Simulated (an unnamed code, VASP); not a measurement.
# One calculation of CdI2, two programs

File POSCAR:

```
CdI2
1.0
    4.4240280000      0.0000000000      0.0000000000
   -2.2120140000      3.8313230000      0.0000000000
    0.0000000000      0.0000000000      6.8077990000
Cd I
1 2
Direct
    0.0000000000      0.0000000000      0.0000000000
    0.3333300000      0.6666700000      0.2500000000
    0.6666700000      0.3333300000      0.7500000000
```

INCAR.step1

```
SYSTEM = CdI2
PREC = Accurate
ENCUT = 550
ISMEAR = -1
SIGMA = 0.1
LREAL = .False.
LASPH = .True.
NELM = 120
NBANDS = 20
GGA = PE
ALGO = Normal
EDIFF = 1E-5
LWAVE = .True.
LCHARG = .False.
GGA_COMPAT = .False.
```

The input INCAR.step2:

```
SYSTEM = CdI2
PREC = Accurate
ENCUT = 550
EDIFF = 1E-6
ISMEAR = -1
SIGMA = 0.1
LREAL = .False.
LASPH = .True.
NELM = 120
ALGO = Normal
ISIF = 2
LWAVE = .False.
LCHARG = .False.
METAGGA = R2SCAN
LMIXTAU = .True.
NBANDS = 20
ISTART = 1
GGA_COMPAT = .False.
```

File KPOINTS:

```
Automatic mesh
0
Gamma
  7 7 4
  0 0 0
```

Input for the unnamed code:

```yaml
crystal:
  lattice:
    - [4.424028, 0.0, 0.0]
    - [-2.212014, 3.831323, 0.0]
    - [0.0, 0.0, 6.807799]
  atoms:
    - { symbol: Cd, position: [0.0, 0.0, 0.0] }
    - { symbol: I, position: [0.33333, 0.66667, 0.25] }
    - { symbol: I, position: [0.66667, 0.33333, 0.75] }
  symmetry: { tolerance: 0.0003 }
kpoints:
  mp_grid: { grid: [7, 7, 4], shift: [0, 0, 0] }
  band_path:
    path:
      - [0.0, 0.0, 0.0]
      - [0.5, 0.0, 0.0]
      - [0.33333333, 0.33333333, 0.0]
      - [0.0, 0.0, 0.0]
      - [0.0, 0.0, 0.5]
      - [0.5, 0.0, 0.5]
      - [0.33333333, 0.33333333, 0.5]
      - [0.0, 0.0, 0.5]
      - [0.5, 0.0, 0.5]
      - [0.5, 0.0, 0.0]
      - [0.33333333, 0.33333333, 0.5]
    npoints: 6
magnetization:
  spin_polarized: false
scf:
  occupations: { method: fermi_dirac }
  lower_state_search: "off"
  max_iter: 200
hamiltonian:
  pseudopotentials: { kind: paw }
  xc: r2scan
basis:
  ecutwfc: 500
  fft_grid_basis: typed
output:
  forces: true
  stress: true
  eigenvalues: true
  bader: true
  populations: true
  elf: true
  write_potential: true
  volumetric_format: npy
  dos:
    e_range: [-12, 8]
    de: 0.05
    projected: { site_lists: { Cd: [Cd], I: [I] } }
checkpoint:
  read: saved_state
```

Alike in both runs: task single point; functional r2SCAN; k mesh 7 × 7 × 4; no spin polarisation.

```csv
,VASP,unnamed code
version,VASP 6.6.1,unnamed code
potentials or method,"VASP PAW PBE potentials, release 64 (Cd, I), cutoff 550 eV",PAW plane waves
occupations,"fermi-dirac, width 0.1 eV",fermi-dirac
valence electrons in the cell,26,54
```

```tsv
	VASP	unnamed code	unnamed code less VASP
pressure (GPa)	-1.4	-1.5	-0.07
traceless stress, the component that is largest in VASP (GPa)	0.87	0.88	+0.012
rms of the force components (eV/Å)	0.116	0.125	+0.0080
```

VASP's potentials were made for PBE, not for r2SCAN. Atom by atom the forces differ by 0.008 eV/Å (rms over components). VASP's potentials hold 26 valence electrons a cell and the unnamed code's 54, so a difference there can come from the potentials and not from the codes. The unnamed code's warnings: structure snapped to symmetry.

Neither program's run includes spin-orbit coupling.
